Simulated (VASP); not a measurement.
Set up this calculation in VASP 6.6.1, as the native input.

* Task: single point
* Functional: PBE
* Potentials or basis: VASP PAW PBE potentials, release 64 (Zn, S)
* Cutoff: 520 eV
* k mesh: 6 × 6 × 6
* Occupations: gaussian, width 0.05 eV
* Spin: no spin polarisation
* Dipole correction: no
* Further INCAR settings: ALGO = Normal; EDIFF = 1e-07; NBANDS = 46

The structure of ZnS lies in POSCAR:

```
ZnS
1.0
    5.4093000000      0.0000000000      0.0000000000
    0.0000000000     -5.4093000000      0.0000000000
    0.0000000000      0.0000000000     -5.4093000000
Zn S
4 4
Direct
    0.0000000000      0.5000000000      0.5000000000
    0.5000000000      0.0000000000      0.5000000000
    0.5000000000      0.5000000000      0.0000000000
    0.0000000000      0.0000000000      0.0000000000
    0.7500000000      0.7253572551      0.7500000000
    0.2500000000      0.2500000000      0.7500000000
    0.2500000000      0.7500000000      0.2500000000
    0.7500000000      0.2500000000      0.2500000000
```

This cell differs from its parent crystal: atom 5 (S) moved +0.133 Å along Cartesian [0 1 0].

These files were run (other wordings do the same):

INCAR

```
PREC = Accurate
ENCUT = 520
EDIFF = 1E-7
ISMEAR = 0
SIGMA = 0.05
LREAL = F
LASPH = T
NELM = 80
ALGO = Normal
ISIF = 2
LWAVE = F
LCHARG = T
GGA = PE
LELF = T
LVHAR = T
NBANDS = 46
```

KPOINTS

```
regular mesh
0
Gamma
  6 6 6
```

Potentials or basis: VASP PAW PBE potentials, release 64 (Zn, S).

The run is started by

```console
$ cat potpaw_PBE.64/Zn/POTCAR potpaw_PBE.64/S/POTCAR > POTCAR
$ mpirun -np 1 vasp_std > vasp.out
```

It gave:

| Quantity | Value |
| --- | --- |
| Pressure | 1.7 GPa |
| Largest force | 1.200 eV/Å |
| Band gap on the k mesh | 2.07 eV |

Caveat: the cell differs from its parent crystal (atom 5 (S) moved +0.133 Å along Cartesian [0 1 0]); forces of over 1 eV/Å act on the atoms, so gaps and moduli don't describe the material at rest.

Wall time 5.4 min on 1 thread of Intel(R) Xeon(R) Platinum 8488C (Sapphire Rapids) (shared host), peak memory 0.42 GiB.
